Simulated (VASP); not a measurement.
Input of a VASP 6.6.1 run:

The input INCAR:

```
PREC = Accurate
ENCUT = 500
EDIFF = 1E-8
ISMEAR = 0
SIGMA = 0.01
LREAL = False
LASPH = True
NELM = 120
ALGO = Normal
ISIF = 2
LWAVE = False
LCHARG = False
GGA = PS
IBRION = 8
NSW = 1
GGA_COMPAT = False
```

File KPOINTS:

```
regular mesh
0
Gamma
  4 4 4
```

The input POSCAR:

```
BaTe
1.0
    0.0000000000      3.4100000000      3.4100000000
    3.4100000000      0.0000000000      3.4100000000
    3.4100000000      3.4100000000      0.0000000000
Ba Te
1 1
Direct
    0.0000000000      0.0000000000      0.0000000000
    0.5000000000      0.5000000000      0.5000000000
```

Potentials or basis: VASP PAW PBE potentials, release 64 (Ba_sv, Te).

Run with:

```bash
$ cat potpaw_PBE.64/Ba_sv/POTCAR potpaw_PBE.64/Te/POTCAR > POTCAR
$ mpirun -np 1 vasp_std > vasp.out
```

Question: Predict the highest phonon frequency at Γ, LO-TO splitting left out.

Answer: 105 cm⁻¹.

Phonon frequencies in cm⁻¹ (negative: imaginary):
| q point | frequencies |
| --- | --- |
| (0.000, 0.000, 0.000) | 0 0 0 105 105 105 |

Caveat: the k points lie up to 0.40 Å⁻¹ apart; the cell stands under pressure or tension, which shifts response properties.

Time and hardware: the PBEsol phonon run behind this took 88 s of wall time on one MPI rank of AMD EPYC 7R13 (Zen 3). The host was shared with other jobs.
